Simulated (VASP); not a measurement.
# FeRu (P-6m2) in VASP: notebook

Runs on FeRu. Level: LDA. Tasks: single point.

All numbers are computed with VASP 6.6.1; they aren't measurements. Logs are shortened: lines on timing, memory, paths and dates and some standing lists are left out, and cuts for length are marked.

## 1. The cell of the first run

Symmetry: P-6m2, No. 187, hexagonal system. Conventional cell: a = 2.347 Å, b = 2.347 Å, c = 3.614 Å, α = 90.00°, β = 90.00°, γ = 120.00°. Fe (site symmetry -6m2) has 6 Ru at 2.26 Å and 6 Fe at 2.35 Å within 3.0 Å. Ru (site symmetry -6m2) has 6 Fe at 2.26 Å and 6 Ru at 2.35 Å within 3.0 Å.

## 2. Single point, LDA (8.62 Å³/atom)

INCAR

```
SYSTEM = FeRu
PREC     = Accurate       ! precision mode
ENCUT    = 520            ! plane-wave cutoff, eV
EDIFF    = 1E-6           ! SCF threshold, eV
ISMEAR   = -1             ! smearing method
SIGMA    = 0.05           ! smearing width, eV
LREAL    = .False.        ! projectors in reciprocal space
LASPH    = .True.         ! aspherical terms in the spheres
NELM     = 60             ! most SCF steps
ALGO     = Normal         ! electronic algorithm
ISIF     = 2              ! what is computed and relaxed
LWAVE    = .False.        ! write WAVECAR
LCHARG   = .True.         ! write CHGCAR
GGA      = CA             ! functional
LELF     = .True.         ! ELF
LVHAR    = .True.       
NBANDS   = 18             ! bands
```

KPOINTS

```
Automatic mesh
0
Gamma
  12 12 7
  0 0 0
```

POSCAR

```
FeRu
1.0
    2.3465539571      0.0000000000      0.0000000000
   -1.1732769785      2.0321753382      0.0000000000
    0.0000000000      0.0000000000      3.6139708413
Fe Ru
1 1
Direct
    0.0000000000      0.0000000000      0.5000000000
    0.6666666667      0.3333333333      0.0000000000
```

Potentials or basis: VASP PAW LDA potentials, release 64 (Fe, Ru_pv).

Started as:

```sh
$ cat potpaw_LDA.64/Fe/POTCAR potpaw_LDA.64/Ru_pv/POTCAR > POTCAR
$ mpirun -np 1 vasp_std > vasp.out
```

OUTCAR:

```text
SYSTEM = FeRu
   PREC = Accurate
   ENCUT = 520
   EDIFF = 1E-6
   ISMEAR = -1
   LREAL = .False.
   LASPH = .True.
   NELM = 60
   ISIF = 2
   GGA = CA

 ion  position               nearest neighbor table
   1  0.000  0.000  0.500-   2 2.26   2 2.26   2 2.26   2 2.26   2 2.26   2 2.26
   2  0.667  0.333  0.000-   1 2.26   1 2.26   1 2.26   1 2.26   1 2.26   1 2.26

  LATTYP: Found a hexagonal cell.
 ALAT       =     2.3465539571
 C/A-ratio  =     1.5401183639

  Lattice vectors:

 A1 = (   2.3465539571,   0.0000000000,   0.0000000000)
 A2 = (  -1.1732769785,   2.0321753382,   0.0000000000)
 A3 = (   0.0000000000,   0.0000000000,   3.6139708413)

Analysis of symmetry for initial positions (statically):
=====================================================================
 Subroutine PRICEL returns:
 Original cell was already a primitive cell.

 Routine SETGRP: Setting up the symmetry group for a
 hexagonal supercell.

 Subroutine GETGRP returns: Found 12 space group operations
 (whereof 12 operations were pure point group operations)
 out of a pool of 24 trial point group operations.

The static configuration has the point symmetry D_3h.

Analysis of symmetry for dynamics (positions and initial velocities):
=====================================================================
 Subroutine PRICEL returns:
 Original cell was already a primitive cell.

 Routine SETGRP: Setting up the symmetry group for a
 hexagonal supercell.

 Subroutine GETGRP returns: Found 12 space group operations
 (whereof 12 operations were pure point group operations)
 out of a pool of 24 trial point group operations.

The dynamic configuration has the point symmetry D_3h.

 Subroutine INISYM returns: Found 12 space group operations
 (whereof 12 operations are pure point group operations),
 and found     1 'primitive' translations

----------------------------------------------------------------------------------------

                                     Primitive cell

  volume of cell :      17.2336

  direct lattice vectors                    reciprocal lattice vectors
     2.346553957  0.000000000  0.000000000     0.426156832  0.246041762  0.000000000
    -1.173276978  2.032175338  0.000000000     0.000000000  0.492083523  0.000000000
     0.000000000  0.000000000  3.613970841     0.000000000  0.000000000  0.276703948

  length of vectors
     2.346553957  2.346553957  3.613970841     0.492083523  0.492083523  0.276703948

  position of ions in fractional coordinates (direct lattice)
     0.000000000  0.000000000  0.500000000
     0.666666667  0.333333333  0.000000000

  ion indices of the primitive-cell ions
   primitive index   ion index
                 1           1
                 2           2

----------------------------------------------------------------------------------------

 KPOINTS: Automatic mesh

Automatic generation of k-mesh.
 Grid dimensions read from file:
 generate k-points for:   12   12    7

 Generating k-lattice:

  Cartesian coordinates                     Fractional coordinates (reciprocal lattice)
     0.035513069  0.020503480  0.000000000     0.083333333  0.000000000  0.000000000
     0.000000000  0.041006960  0.000000000     0.000000000  0.083333333  0.000000000
     0.000000000  0.000000000  0.039529135     0.000000000  0.000000000  0.142857143

  Length of vectors
     0.041006960  0.041006960  0.039529135

  Shift w.r.t. Gamma in fractional coordinates (k-lattice)
     0.000000000  0.000000000  0.000000000

 Subroutine IBZKPT returns following result:
 ===========================================

 Found     76 irreducible k-points:

 Following reciprocal coordinates:
            Coordinates               Weight
  0.000000  0.000000  0.000000      1.000000
  0.083333  0.000000  0.000000      6.000000
  0.166667  0.000000  0.000000      6.000000
  0.250000  0.000000  0.000000      6.000000
  0.333333  0.000000  0.000000      6.000000
  0.416667  0.000000  0.000000      6.000000
[... 16 lines left out ...]
  0.250000  0.000000  0.142857     12.000000
  0.333333  0.000000  0.142857     12.000000
 [... further k-points ...]
   k-points           NKPTS =     76   k-points in BZ     NKDIM =     76   number of bands    NBANDS=     18
   number of dos      NEDOS =    301   number of ions     NIONS =      2
   total plane-waves  NPLWV =   9072
   dimension x,y,z NGX =    18 NGY =   18 NGZ =   28
   dimension x,y,z NGXF=    36 NGYF=   36 NGZF=   56
   ions per type =               1   1
   NGX,Y,Z   is equivalent  to a cutoff of  12.75, 12.75, 12.88 a.u.
   NGXF,Y,Z  is equivalent  to a cutoff of  25.50, 25.50, 25.76 a.u.
 SYSTEM =  FeRu
   PREC   = accura    normal or accurate (medium, high low for compatibility)
   ISTART =      0    job   : 0-new  1-cont  2-samecut
   ICHARG =      2    charge: 1-file 2-atom 10-const
   ISPIN  =      1    spin polarized calculation?
   LNONCOLLINEAR =      F non collinear calculations
   LSORBIT =      F    spin-orbit coupling
   LASPH  =      T    aspherical Exc in radial PAW
   ENCUT  =  520.0 eV  38.22 Ry    6.18 a.u.   4.36  4.36  6.72*2*pi/ulx,y,z
   NELM   =     60;   NELMIN=  2; NELMDL= -5     # of ELM steps
   EDIFF  = 0.1E-05   stopping-criterion for ELM
   LREAL  =      F    real-space projection
[... 7 lines left out ...]
   TEBEG  =    0.0;   TEEND  =   0.0 temperature during run
   PSTRESS=    0.0 pullay stress
   NELECT =      22.0000    total number of electrons
   NUPDOWN=      -1.0000    fix difference up-down
   EMIN   =  10.00;   EMAX   =-10.00  energy-range for DOS
   EFERMI =   0.00;   METHOD = LEGACY
   ISMEAR =    -1;   SIGMA  =   0.05  broadening in eV -4-tet -1-fermi 0-gaus
   EFERMI_NEDOS =   21; number of points for ismear=-14 and -15
   IALGO  =     38    algorithm
   IMIX   =      4    mixing-type and parameters
     AMIX     =   0.40;   BMIX     =  1.00
     AMIX_MAG =   1.60;   BMIX_MAG =  1.00
  volume/ion in A,a.u.               =       8.62        58.15
  Fermi-wavevector in a.u.,A,eV,Ry     =   1.775921  3.356004 42.911344  3.153895
  Thomas-Fermi vector in A             =   2.841618
   LORBIT       =      0    0 simple, 1 ext, 2 COOP (PROOUT), +10 PAW based schemes
   GGA     = CA    functional components
   LHFCALC =     F    Hartree Fock is set to
   AEXX    =    0.0000 exact exchange contribution
   IVDW    =     0    specifies the selected vdW correction
   LEPSILON=     F    determine dielectric tensor
   LRPA    =     F    only Hartree local field effects (RPA)
 non-spin polarized calculation
  energy-cutoff  :      520.00
  volume of cell :       17.23
 maximum number of plane-waves:       488
 NGX is ok and might be reduce to    18
   NGX =  9   NGY =  9   NGZ = 13

 number of electron      21.9999991 magnetization

 Free energy of the ion-electron system (eV)
  ---------------------------------------------------
  ext. energy  EPLUGINS =         0.00000000
  ---------------------------------------------------
  free energy    TOTEN  =       -17.18993867 eV

  energy without entropy =      -17.17642330  energy(sigma->0) =      -17.18318099

 E-fermi :  15.9790     XC(G=0): -16.2427

 val. band max:       15.9729603089   @ k =   0.3333   0.0000   0.1429
 cond. band min:      15.9890126130   @ k =   0.1667   0.0833   0.2857
 fundamental gap:      0.0160523041
 Fermi energy:        15.9789821727

 k-point     1 :       0.0000    0.0000    0.0000
  band No.  band energies     occupation
      1     -27.9164      2.00000
      2     -26.4190      2.00000
      3     -26.4190      2.00000
      4       5.8527      2.00000
      5       7.2677      2.00000
      6      11.9284      2.00000
[... 10 lines left out ...]
     17      30.6563      0.00000
     18      31.9842      0.00000

 k-point     2 :       0.0833    0.0000    0.0000
  band No.  band energies     occupation
      1     -27.8906      2.00000
      2     -26.6269      2.00000
      3     -26.4641      2.00000
      4       6.1832      2.00000
      5       7.5807      2.00000
      6      11.4432      2.00000
[... 10 lines left out ...]
     17      30.6238      0.00000
     18      32.7942      0.00000

 k-point     3 :       0.1667    0.0000    0.0000
  band No.  band energies     occupation
      1     -27.8193      2.00000
      2     -27.1784      2.00000
      3     -26.5859      2.00000
      4       7.0278      2.00000
      5       8.2446      2.00000
      6      10.7822      2.00000
[... 10 lines left out ...]
     17      30.4066      0.00000
     18      34.6985      0.00000

 k-point     4 :       0.2500    0.0000    0.0000
  band No.  band energies     occupation
      1     -27.8961      2.00000
      2     -27.7204      2.00000
      3     -26.7492      2.00000
      4       7.8157      2.00000
      5       8.3980      2.00000
      6      10.5681      2.00000
[... 10 lines left out ...]
     17      29.9231      0.00000
     18      33.4227      0.00000

 k-point     5 :       0.3333    0.0000    0.0000
  band No.  band energies     occupation
      1     -28.5784      2.00000
      2     -27.6198      2.00000
      3     -26.9089      2.00000
      4       7.2607      2.00000
      5       9.1241      2.00000
      6       9.1764      2.00000
[... 10 lines left out ...]
     17      28.6749      0.00000
     18      31.2190      0.00000

 k-point     6 :       0.4167    0.0000    0.0000
  band No.  band energies     occupation
      1     -29.0583      2.00000
      2     -27.5449      2.00000
      3     -27.0236      2.00000
      4       6.7086      2.00000
      5       8.2921      2.00000
      6       9.5177      2.00000
[... 10 lines left out ...]
     17      29.3680      0.00000
     18      30.4586      0.00000

 k-point     7 :       0.5000    0.0000    0.0000
  band No.  band energies     occupation
      1     -29.2302      2.00000
      2     -27.5173      2.00000
      3     -27.0652      2.00000
      4       6.5084      2.00000
      5       7.9896      2.00000
      6       9.5959      2.00000
[... 10 lines left out ...]
     17      29.7039      0.00000
     18      30.3112      0.00000

 k-point     8 :       0.0833    0.0833    0.0000
  band No.  band energies     occupation
      1     -27.8420      2.00000
      2     -26.9949      2.00000
      3     -26.5594      2.00000
      4       6.7776      2.00000
      5       8.1331      2.00000
      6      10.7739      2.00000
[... 10 lines left out ...]
     17      30.4936      0.00000
     18      34.2231      0.00000
[... 229 lines left out ...]
     17      26.0268      0.00000
     18      35.4835      0.00000

 k-point    20 :       0.0000    0.0000    0.1429
  band No.  band energies     occupation
      1     -27.9378      2.00000
      2     -26.4194      2.00000
      3     -26.4194      2.00000
      4       6.1914      2.00000
      5       7.3899      2.00000
      6      11.7827      2.00000
[... 10 lines left out ...]
     17      31.2406      0.00000
     18      31.9836      0.00000

 k-point    21 :       0.0833    0.0000    0.1429
  band No.  band energies     occupation
      1     -27.9104      2.00000
      2     -26.6267      2.00000
      3     -26.4646      2.00000
      4       6.5138      2.00000
      5       7.7021      2.00000
      6      11.3819      2.00000
[... 10 lines left out ...]
     17      31.4587      0.00000
     18      32.6328      0.00000

 k-point    22 :       0.1667    0.0000    0.1429
  band No.  band energies     occupation
      1     -27.8348      2.00000
      2     -27.1765      2.00000
      3     -26.5868      2.00000
      4       7.2977      2.00000
      5       8.3724      2.00000
      6      10.8053      2.00000
[... 10 lines left out ...]
     17      31.5167      0.00000
     18      34.5157      0.00000

 k-point    23 :       0.2500    0.0000    0.1429
  band No.  band energies     occupation
      1     -27.8943      2.00000
      2     -27.7283      2.00000
      3     -26.7505      2.00000
      4       7.8644      2.00000
      5       8.5543      2.00000
      6      10.4568      2.00000
[... 10 lines left out ...]
     17      31.1913      0.00000
     18      33.7513      0.00000

 k-point    24 :       0.3333    0.0000    0.1429
  band No.  band energies     occupation
      1     -28.5741      2.00000
      2     -27.6228      2.00000
      3     -26.9105      2.00000
      4       7.3035      2.00000
      5       8.5424      2.00000
      6       9.9019      2.00000
[... 10 lines left out ...]
     17      29.8964      0.00000
     18      32.3162      0.00000

 [... further k-points ...]
[... 5 lines left out ...]
  --------------------------------------------------------------------------------------
  -------------------------------------------------------------------------------------
  Total       20.9620543     20.9620543     21.8307367      0.0000000     -0.0000000      0.0000000
  in kB     1948.8035360   1948.8035360   2029.5633293      0.0000000     -0.0000000      0.0000000
  external PRESSURE =    1975.7234671 kB  Pullay stress =       0.0000000 kB

 VOLUME and BASIS-vectors are now :
 -----------------------------------------------------------------------------
  energy-cutoff  :      520.00
  volume of cell :       17.23
      direct lattice vectors                 reciprocal lattice vectors
     2.346553957  0.000000000  0.000000000     0.426156832  0.246041762  0.000000000
    -1.173276978  2.032175338  0.000000000     0.000000000  0.492083523  0.000000000
     0.000000000  0.000000000  3.613970841     0.000000000  0.000000000  0.276703948

 POSITION                                       TOTAL-FORCE (eV/Angst)
 -----------------------------------------------------------------------------------
      0.00000      0.00000      1.80699        -0.000000      0.000000      0.000000
      1.17328      0.67739      0.00000         0.000000     -0.000000      0.000000
 -----------------------------------------------------------------------------------
    total drift:                               -0.000000      0.000000      0.000000

  FREE ENERGIE OF THE ION-ELECTRON SYSTEM (eV)
  ---------------------------------------------------
  free  energy   TOTEN  =       -17.1899386743 eV

  energy  without entropy=      -17.1764233002  energy(sigma->0) =      -17.18318099
```

It took 41 s on 1 thread of Intel Xeon 8259CL, shared host; peak memory 0.14 GiB.

What came out:

- Free energy: -17.1899 eV
- Pressure: 197.6 GPa
- Band gap on the k mesh: zero (bands 11 and 12 overlap by 3.27 eV)

Levels at points of the mesh, in eV from the Fermi level:
| k point | band 9 | band 10 | band 11 | band 12 | band 13 | band 14 |
| --- | --- | --- | --- | --- | --- | --- |
| (0.00, 0.00, 0.00) | -1.99 | -1.99 | -1.90 | -1.90 | 1.70 | 1.70 |
| (0.50, 0.00, 0.00) | -2.20 | -1.48 | 0.95 | 2.59 | 3.61 | 4.89 |

Caveat: the cell stands under pressure; the run has no spin polarisation. Spin polarisation is off, so any magnetic state and its effect on volume and gap are missing.

## 3. Single point, LDA (9.36 Å³/atom)

This run uses another cell than the first one, of 9.36 Å³/atom.

INCAR

```
SYSTEM = FeRu
PREC = Accurate
ENCUT = 520
EDIFF = 1E-7
ISMEAR = -1
SIGMA = 0.05
LREAL = .False.
LASPH = .True.
NELM = 60
ALGO = Normal
ISIF = 2
LWAVE = .False.
LCHARG = .False.
NBANDS = 18
```

KPOINTS

```
regular mesh
0
Gamma
  12 12 7
  0 0 0
```

POSCAR

```
FeRu
1.0
    2.4117691133      0.0000000000      0.0000000000
   -1.2058845566      2.0886533202      0.0000000000
    0.0000000000      0.0000000000      3.7144099010
Fe Ru
1 1
Direct
    0.0000000000      0.0000000000      0.5000000000
    0.6666666667      0.3333333333      0.0000000000
```

Potentials or basis: VASP PAW LDA potentials, release 64 (Fe, Ru_pv).

Started as:

```sh
$ cat potpaw_LDA.64/Fe/POTCAR potpaw_LDA.64/Ru_pv/POTCAR > POTCAR
$ mpirun -np 1 vasp_std > vasp.out
```

It took 42 s on 1 thread of Intel Xeon 8259CL, shared host; peak memory 0.14 GiB.

It converged, with:

- Free energy: -18.6208 eV
- Pressure: 117.6 GPa
- Band gap on the k mesh: zero (bands 11 and 12 overlap by 2.87 eV)

Stress tensor (GPa, compression positive):
```
115.81   0.00   0.00
  0.00 115.81   0.00
  0.00   0.00 121.10
```

Levels at points of the mesh, in eV from the Fermi level:
```
           k point  band 7  band 8  band 9  band 10  band 11  band 12  band 13  band 14  band 15  band 16
(0.00, 0.00, 0.00)   -3.59   -2.29   -1.75    -1.75    -1.68    -1.68     1.52     1.52     1.83     9.72
(0.50, 0.00, 0.00)   -3.63   -2.49   -2.00    -1.37     0.84     2.28     3.18     4.31     8.00     9.72
```

Caveat: the cell stands under pressure; the run has no spin polarisation. Spin polarisation is off, so any magnetic state and its effect on volume and gap are missing.

(Part 1 of 2 ends here.)
